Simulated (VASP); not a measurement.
# LiAl2BrN6 in VASP: single point with PBE

Aim: the single point of LiAl2BrN6 with PBE.

All numbers are computed with VASP 6.6.1; they aren't measurements. Logs are shortened: lines on timing, memory, paths and dates and some standing lists are left out, and cuts for length are marked.

### 1 The cell of the first run

The typed cell holds 10 atoms: a = 5.219 Å, b = 5.219 Å, c = 7.324 Å, α = 90.00°, β = 90.00°, γ = 120.00°.

### 2 Single point, PBE

Input file INCAR:

```
PREC = Accurate
ENCUT = 520
EDIFF = 1E-6
ISMEAR = -1
SIGMA = 0.1
LREAL = False
LASPH = True
NELM = 60
ALGO = Normal
ISIF = 2
LWAVE = False
LCHARG = True
GGA = PE
LELF = True
LVHAR = True
NBANDS = 34
```

Input file KPOINTS:

```
regular mesh
0
Gamma
  8 8 5
```

Input file POSCAR:

```
LiAl2BrN6
1.0
    5.2189590000      0.0000000000      0.0000000000
   -2.6094790000      4.5197540000      0.0000000000
    0.0000000000      0.0000000000      7.3235780000
Li Al N Br
1 2 6 1
Direct
    0.0000000000      0.0000000000      0.0000000000
    0.3333000000      0.6667000000      0.0000000000
    0.6667000000      0.3333000000      0.0000000000
    0.0000000000      0.6361500000      0.1334000000
    0.3638500000      0.3638500000      0.1334000000
    0.6361500000      0.0000000000      0.1334000000
    0.3638500000      0.0000000000      0.8666000000
    0.6361500000      0.6361500000      0.8666000000
    0.0000000000      0.3638500000      0.8666000000
    0.0000000000      0.0000000000      0.5000000000
```

Potentials or basis: VASP PAW PBE potentials, release 64 (Li_sv, Al, N, Br).

On the command line:

```sh
> cat potpaw_PBE.64/Li_sv/POTCAR potpaw_PBE.64/Al/POTCAR potpaw_PBE.64/N/POTCAR potpaw_PBE.64/Br/POTCAR > POTCAR
> mpirun -np 1 vasp_std > vasp.out
```

OUTCAR:

```text
PREC = Accurate
   ENCUT = 520
   EDIFF = 1E-6
   ISMEAR = -1
   LREAL = False
   LASPH = True
   NELM = 60
   ISIF = 2
   GGA = PE

 ion  position               nearest neighbor table
   1  0.000  0.000  0.000-   6 2.14   7 2.14   4 2.14   9 2.14   8 2.14   5 2.14
   2  0.333  0.667  0.000-   4 1.93   7 1.93   9 1.93   6 1.93   8 1.93   5 1.93   3 3.01   3 3.01
                             3 3.01
   3  0.667  0.333  0.000-   9 1.93   6 1.93   4 1.93   7 1.93   5 1.93   8 1.93   2 3.01   2 3.01
                             2 3.01
   4  0.000  0.636  0.133-   2 1.93   3 1.93   1 2.14
   5  0.364  0.364  0.133-   3 1.93   2 1.93   1 2.14
   6  0.636  0.000  0.133-   3 1.93   2 1.93   1 2.14
   7  0.364  0.000  0.867-   2 1.93   3 1.93   1 2.14
   8  0.636  0.636  0.867-   2 1.93   3 1.93   1 2.14
   9  0.000  0.364  0.867-   3 1.93   2 1.93   1 2.14
  10  0.000  0.000  0.500-

  LATTYP: Found a hexagonal cell.
 ALAT       =     5.2189590000
 C/A-ratio  =     1.4032641375

  Lattice vectors:

 A1 = (   5.2189590000,   0.0000000000,   0.0000000000)
 A2 = (  -2.6094790000,   4.5197540000,   0.0000000000)
 A3 = (   0.0000000000,   0.0000000000,   7.3235780000)

Analysis of symmetry for initial positions (statically):
=====================================================================
 Subroutine PRICEL returns:
 Original cell was already a primitive cell.

 Routine SETGRP: Setting up the symmetry group for a
 hexagonal supercell.

 Subroutine GETGRP returns: Found  4 space group operations
 (whereof  4 operations were pure point group operations)
 out of a pool of 24 trial point group operations.

The static configuration has the point symmetry C_2h.

Analysis of symmetry for dynamics (positions and initial velocities):
=====================================================================
 Subroutine PRICEL returns:
 Original cell was already a primitive cell.

 Routine SETGRP: Setting up the symmetry group for a
 hexagonal supercell.

 Subroutine GETGRP returns: Found  4 space group operations
 (whereof  4 operations were pure point group operations)
 out of a pool of 24 trial point group operations.

The dynamic configuration has the point symmetry C_2h.

 Subroutine INISYM returns: Found  4 space group operations
 (whereof  4 operations are pure point group operations),
 and found     1 'primitive' translations

----------------------------------------------------------------------------------------

                                     Primitive cell

  volume of cell :     172.7516

  direct lattice vectors                    reciprocal lattice vectors
     5.218959000  0.000000000  0.000000000     0.191609093  0.110625469  0.000000000
    -2.609479000  4.519754000  0.000000000     0.000000000  0.221250980  0.000000000
     0.000000000  0.000000000  7.323578000     0.000000000  0.000000000  0.136545279

  length of vectors
     5.218959000  5.218961283  7.323578000     0.221251076  0.221250980  0.136545279

  position of ions in fractional coordinates (direct lattice)
     0.000000000  0.000000000  0.000000000
     0.333300000  0.666700000  0.000000000
     0.666700000  0.333300000  0.000000000
     0.000000000  0.636150000  0.133400000
     0.363850000  0.363850000  0.133400000
     0.636150000  0.000000000  0.133400000
     0.363850000  0.000000000  0.866600000
     0.636150000  0.636150000  0.866600000
     0.000000000  0.363850000  0.866600000
     0.000000000  0.000000000  0.500000000

  ion indices of the primitive-cell ions
   primitive index   ion index
                 1           1
                 2           2
                 3           3
                 4           4
                 5           5
                 6           6
                 7           7
                 8           8
                 9           9
                10          10

----------------------------------------------------------------------------------------

 KPOINTS: regular mesh

Automatic generation of k-mesh.
 Grid dimensions read from file:
 generate k-points for:    8    8    5

 Generating k-lattice:

  Cartesian coordinates                     Fractional coordinates (reciprocal lattice)
     0.023951137  0.013828184  0.000000000     0.125000000  0.000000000  0.000000000
     0.000000000  0.027656372  0.000000000     0.000000000  0.125000000  0.000000000
     0.000000000  0.000000000  0.027309056     0.000000000  0.000000000  0.200000000

  Length of vectors
     0.027656385  0.027656372  0.027309056

  Shift w.r.t. Gamma in fractional coordinates (k-lattice)
     0.000000000  0.000000000  0.000000000

 Subroutine IBZKPT returns following result:
 ===========================================

 Found     93 irreducible k-points:

 Following reciprocal coordinates:
            Coordinates               Weight
  0.000000  0.000000  0.000000      1.000000
  0.125000  0.000000  0.000000      4.000000
 -0.125000  0.125000  0.000000      2.000000
  0.250000  0.000000  0.000000      4.000000
 -0.250000  0.250000  0.000000      2.000000
  0.375000 -0.000000  0.000000      4.000000
[... 16 lines left out ...]
  0.125000  0.000000  0.200000      4.000000
 -0.125000  0.125000  0.200000      4.000000
 [... further k-points ...]
   k-points           NKPTS =     93   k-points in BZ     NKDIM =     93   number of bands    NBANDS=     34
   number of dos      NEDOS =    301   number of ions     NIONS =     10
   total plane-waves  NPLWV =  86400
   dimension x,y,z NGX =    40 NGY =   40 NGZ =   54
   dimension x,y,z NGXF=    80 NGYF=   80 NGZF=  108
   ions per type =               1   2   6   1
   NGX,Y,Z   is equivalent  to a cutoff of  12.74, 12.74, 12.26 a.u.
   NGXF,Y,Z  is equivalent  to a cutoff of  25.48, 25.48, 24.52 a.u.
 SYSTEM =  unknown system
   PREC   = accura    normal or accurate (medium, high low for compatibility)
   ISTART =      0    job   : 0-new  1-cont  2-samecut
   ICHARG =      2    charge: 1-file 2-atom 10-const
   ISPIN  =      1    spin polarized calculation?
   LNONCOLLINEAR =      F non collinear calculations
   LSORBIT =      F    spin-orbit coupling
   LASPH  =      T    aspherical Exc in radial PAW
   ENCUT  =  520.0 eV  38.22 Ry    6.18 a.u.   9.70  9.70 13.62*2*pi/ulx,y,z
   NELM   =     60;   NELMIN=  2; NELMDL= -5     # of ELM steps
   EDIFF  = 0.1E-05   stopping-criterion for ELM
   LREAL  =      F    real-space projection
   EDIFFG = 0.1E-04   stopping-criterion for IOM
   NSW    =      0    number of steps for IOM
   IBRION =     -1    ionic relax: 0-MD 1-quasi-New 2-CG
   NFREE  =      0    steps in history (QN), initial steepest desc. (CG)
   ISIF   =      2    stress and relaxation
   ISYM   =      2    0-nonsym 1-usesym 2-fastsym
   POTIM  = 0.5000    time-step for ionic-motion
   TEBEG  =    0.0;   TEEND  =   0.0 temperature during run
   PSTRESS=    0.0 pullay stress
   NELECT =      46.0000    total number of electrons
   NUPDOWN=      -1.0000    fix difference up-down
   EMIN   =  10.00;   EMAX   =-10.00  energy-range for DOS
   EFERMI =   0.00;   METHOD = LEGACY
   ISMEAR =    -1;   SIGMA  =   0.10  broadening in eV -4-tet -1-fermi 0-gaus
   EFERMI_NEDOS =   21; number of points for ismear=-14 and -15
   IALGO  =     38    algorithm
   IMIX   =      4    mixing-type and parameters
     AMIX     =   0.40;   BMIX     =  1.00
     AMIX_MAG =   1.60;   BMIX_MAG =  1.00
  volume/ion in A,a.u.               =      17.28       116.58
  Fermi-wavevector in a.u.,A,eV,Ry     =   1.053222  1.990302 15.092637  1.109278
  Thomas-Fermi vector in A             =   2.188336
   LORBIT       =      0    0 simple, 1 ext, 2 COOP (PROOUT), +10 PAW based schemes
   GGA     = PE    functional components
[... 5 lines left out ...]
 non-spin polarized calculation
  energy-cutoff  :      520.00
  volume of cell :      172.75
 maximum number of plane-waves:      4666
   NGX = 19   NGY = 19   NGZ = 27

 number of electron      45.9999999 magnetization

 Free energy of the ion-electron system (eV)
  ---------------------------------------------------
  ext. energy  EPLUGINS =         0.00000000
  ---------------------------------------------------
  free energy    TOTEN  =       -46.82595219 eV

  energy without entropy =      -46.53957844  energy(sigma->0) =      -46.68276531

 E-fermi :  -0.4904     XC(G=0):  -8.0954

 val. band max:       -0.4931896676   @ k =  -0.1250  -0.1250   0.4000
 cond. band min:      -0.4841289875   @ k =   0.5000   0.3750   0.0000
 fundamental gap:      0.0090606801
 Fermi energy:        -0.4904203426

 k-point     1 :       0.0000    0.0000    0.0000
  band No.  band energies     occupation
      1     -43.7420      2.00000
      2     -15.7688      2.00000
      3     -13.4496      2.00000
      4     -13.4489      2.00000
      5     -13.4201      2.00000
      6     -12.9152      2.00000
[... 26 lines left out ...]
     33      10.2370      0.00000
     34      10.2370      0.00000

 k-point     2 :       0.1250    0.0000    0.0000
  band No.  band energies     occupation
      1     -43.7420      2.00000
      2     -15.7097      2.00000
      3     -13.5821      2.00000
      4     -13.4956      2.00000
      5     -13.4198      2.00000
      6     -12.8846      2.00000
[... 26 lines left out ...]
     33       9.6642      0.00000
     34      10.3490      0.00000

 k-point     3 :      -0.1250    0.1250    0.0000
  band No.  band energies     occupation
      1     -43.7420      2.00000
      2     -15.7097      2.00000
      3     -13.5817      2.00000
      4     -13.4960      2.00000
      5     -13.4198      2.00000
      6     -12.8846      2.00000
[... 26 lines left out ...]
     33       9.6643      0.00000
     34      10.3489      0.00000

 k-point     4 :       0.2500    0.0000    0.0000
  band No.  band energies     occupation
      1     -43.7420      2.00000
      2     -15.5389      2.00000
      3     -13.9078      2.00000
      4     -13.5931      2.00000
      5     -13.4182      2.00000
      6     -12.8010      2.00000
[... 26 lines left out ...]
     33       9.8766      0.00000
     34      10.5267      0.00000

 k-point     5 :      -0.2500    0.2500    0.0000
  band No.  band energies     occupation
      1     -43.7420      2.00000
      2     -15.5390      2.00000
      3     -13.9074      2.00000
      4     -13.5935      2.00000
      5     -13.4182      2.00000
      6     -12.8011      2.00000
[... 621 lines left out ...]
 k-point    22 :       0.0000    0.0000    0.2000
  band No.  band energies     occupation
      1     -43.7420      2.00000
      2     -15.7664      2.00000
      3     -13.4557      2.00000
      4     -13.4496      2.00000
      5     -13.4490      2.00000
      6     -12.8777      2.00000
[... 26 lines left out ...]
     33      10.1978      0.00000
     34      10.1978      0.00000

 k-point    23 :       0.1250    0.0000    0.2000
  band No.  band energies     occupation
      1     -43.7421      2.00000
      2     -15.7074      2.00000
      3     -13.5818      2.00000
      4     -13.5013      2.00000
      5     -13.4452      2.00000
      6     -12.8515      2.00000
[... 26 lines left out ...]
     33       9.6845      0.00000
     34      10.3158      0.00000

 k-point    24 :      -0.1250    0.1250    0.2000
  band No.  band energies     occupation
      1     -43.7421      2.00000
      2     -15.7074      2.00000
      3     -13.5813      2.00000
      4     -13.5017      2.00000
      5     -13.4453      2.00000
      6     -12.8515      2.00000
[... 26 lines left out ...]
     33       9.6845      0.00000
     34      10.3157      0.00000

 [... further k-points ...]

------------------------ aborting loop because EDIFF is reached ----------------------------------------

  FORCE on cell =-STRESS in cart. coord.  units (eV):
  Direction    XX          YY          ZZ          XY          YZ          ZX
  --------------------------------------------------------------------------------------
  -------------------------------------------------------------------------------------
  Total        4.3480926      4.3537056    -13.5560740      0.0048566     -0.0006288     -0.0003630
  in kB       40.3262070     40.3782648   -125.7252529      0.0450426     -0.0058314     -0.0033668
  external PRESSURE =     -15.0069270 kB  Pullay stress =       0.0000000 kB

 VOLUME and BASIS-vectors are now :
 -----------------------------------------------------------------------------
  energy-cutoff  :      520.00
  volume of cell :      172.75
      direct lattice vectors                 reciprocal lattice vectors
     5.218959000  0.000000000  0.000000000     0.191609093  0.110625469  0.000000000
    -2.609479000  4.519754000  0.000000000     0.000000000  0.221250980  0.000000000
     0.000000000  0.000000000  7.323578000     0.000000000  0.000000000  0.136545279

 POSITION                                       TOTAL-FORCE (eV/Angst)
 -----------------------------------------------------------------------------------
      0.00000      0.00000      0.00000         0.000000     -0.000000      0.000000
     -0.00026      3.01332      0.00000         0.005440     -0.003141      0.000000
      2.60974      1.50643      0.00000        -0.005440      0.003141     -0.000000
     -1.66002      2.87524      0.97697         0.097951     -0.172336     -1.320426
      0.94946      1.64451      0.97697         0.100199      0.173550     -1.323998
      3.32004      0.00000      0.97697        -0.198223     -0.001340     -1.320426
      1.89892      0.00000      6.34661         0.198223      0.001340      1.320426
      1.66002      2.87524      6.34661        -0.100199     -0.173550      1.323998
     -0.94946      1.64451      6.34661        -0.097951      0.172336      1.320426
      0.00000      0.00000      3.66179         0.000000     -0.000000      0.000000
 -----------------------------------------------------------------------------------
    total drift:                                0.000000     -0.000000     -0.000000

  FREE ENERGIE OF THE ION-ELECTRON SYSTEM (eV)
  ---------------------------------------------------
  free  energy   TOTEN  =       -46.8259521911 eV

  energy  without entropy=      -46.5395784351  energy(sigma->0) =      -46.68276531
```

Run time: 20 min. Hardware: 1 thread of Intel Xeon 8481C, shared host; peak memory 0.6 GiB.

Results:

| Item | Value |
| --- | --- |
| Free energy | -46.8260 eV |
| Largest force | 1.339 eV/Å |
| Band gap on the k mesh | zero (bands 23 and 24 overlap by 0.50 eV) |

Forces in eV/Å, atoms in the order of the input:
```
Li   0.000  0.000  0.000
Al   0.005 -0.003  0.000
Al  -0.005  0.003  0.000
N    0.098 -0.172 -1.320
N    0.100  0.174 -1.324
N   -0.198 -0.001 -1.320
N    0.198  0.001  1.320
N   -0.100 -0.174  1.324
N   -0.098  0.172  1.320
Br   0.000  0.000  0.000
```

Caveat: the cutoff is under 1.25 times the usual one of these potentials, so pressure, stress and relaxed cells hold a basis-set (Pulay) error; forces of over 1 eV/Å act on the atoms, so gaps and moduli don't describe the material at rest.
